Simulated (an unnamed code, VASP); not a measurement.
**TaAgC in VASP and in the unnamed code**

```
Ta Ag C
1.0
     3.02293    0.00000    0.00000
     0.00000    3.02293    0.00000
     0.00000    0.00000    5.69987
Ta Ag C
1 1 1
Direct
  0.50000 0.50000 0.50000
  0.50000 0.50000 0.00000
  0.00000 0.00000 0.50000
```

Alike in both runs: functional PBE; k mesh 16 × 16 × 8; occupations gaussian, width 0.1 eV; no spin polarisation.

The unnamed code relaxed the structure, and its values are those at the end. VASP's run is a single point on that final structure, the one shown.

|  | VASP | unnamed code |
| --- | --- | --- |
| version | VASP 6.6.1 | unnamed code |
| potentials or method | VASP PAW PBE potentials, release 64 (Ta_sv_GW, Ag_sv_GW, C) | scalar-relativistic, plane waves, PAW |
| plane-wave cutoff (eV) | 700 | 420 |
| valence electrons in the cell | 36 | 36 |

```csv
,VASP,unnamed code,unnamed code less VASP
gap on the k mesh at the Fermi level (eV),none,none,-
pressure (GPa),-0.1,0.0,+0.07
```

A gap of «none» marks a metal or a gap that the smearing closes. With one functional, cell and mesh, what is left measures potentials, basis and numerics.

Spin-orbit coupling is off throughout.

How long it took:

|  | VASP | unnamed code |
| --- | --- | --- |
| wall time | not given | 40 s |
| run on | 1 core | 1 thread |
| processor | Intel Xeon 6975P-C (Granite Rapids) | Intel Xeon 6975P-C (Granite Rapids) |
| launch command | `mpirun -np 1 vasp_std > vasp.out` | `dft run input.yaml --threads 1 --pin off --max-ram 2560MiB --backend cpu --events-out ev --progress --plain --runs-dir out` |

Each time is that of a single run on a host shared with other jobs, which can slow it. The unnamed code's time covers its whole relaxation, of 4 steps. The unnamed code was a development build.
